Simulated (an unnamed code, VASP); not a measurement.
BAs in VASP and in the unnamed code

INCAR

```
ALGO = Normal
DIPOL = 0.5 0.5 0.231
EDIFF = 1E-6
ENCUT = 420
GGA = PE
GGA_COMPAT = F
IDIPOL = 3
ISIF = 2
ISMEAR = 0
IVDW = 12
LASPH = T
LCHARG = F
LDIPOL = T
LREAL = F
LWAVE = F
NBANDS = 11
NELM = 120
NELMDL = -8
PREC = Accurate
SIGMA = 0.05
```

Contents of KPOINTS:

```
k-points
0
Gamma
  9 9 1
```

File POSCAR:

```
BAs
1.0
    3.3752581598      0.0000000000      0.0000000000
   -1.6876290799      2.9230593107      0.0000000000
    0.0000000000      0.0000000000     17.3000000000
B As
1 1
Direct
    0.3333333333      0.6666666667      0.2312138728
    0.6666666667      0.3333333333      0.2312138728
```

Input for the unnamed code:

```yaml
crystal:
  lattice:
    - [3.3752581598, 0.0, 0.0]
    - [-1.6876290799, 2.9230593107, 0.0]
    - [0.0, 0.0, 17.3]
  atoms:
    - { symbol: B, position: [0.3333333333, 0.6666666667, 0.2312138728] }
    - { symbol: As, position: [0.6666666667, 0.3333333333, 0.2312138728] }
basis:
  ecutwfc: 420
kpoints:
  mp_grid: { grid: [9, 9, 1] }
hamiltonian:
  xc: pbe
  dispersion: d3bj
scf:
  occupations: { method: gaussian, width: 0.05 }
output:
  forces: true
  eigenvalues: true
efield:
  axis: 3
  dipole_correction: true
  ramp_width: 0.04
```

Alike in both runs: task single point; functional PBE; dispersion D3(BJ); k mesh 9 × 9 × 1; occupations gaussian, width 0.05 eV; no spin polarisation.

```csv
,VASP,unnamed code
version,VASP 6.6.1,unnamed code
potentials or method,"VASP PAW PBE potentials, release 64 (B, As), cutoff 420 eV","scalar-relativistic, plane waves, PAW"
valence electrons in the cell,8,18
```

```csv
,VASP,unnamed code,unnamed code less VASP
gap on the k mesh at the Fermi level (eV),0.74,0.75,+0.010
least direct gap on the mesh (eV),0.74,0.75,+0.010
```

VASP's potentials hold 8 valence electrons a cell and the unnamed code's 18, so a difference there can come from the potentials and not from the codes.

Cost of the runs:

- unnamed code: 2.8 s of wall time on 1 thread of an Arm Neoverse V2, started by `dft run input.yaml --threads 1 --pin off --max-ram 3072MiB --backend cpu --events-out ev --progress --plain --runs-dir out`.

Each run was timed once on a shared host, so it is rough. A run may also have computed things that aren't shown. The unnamed code was a development build.
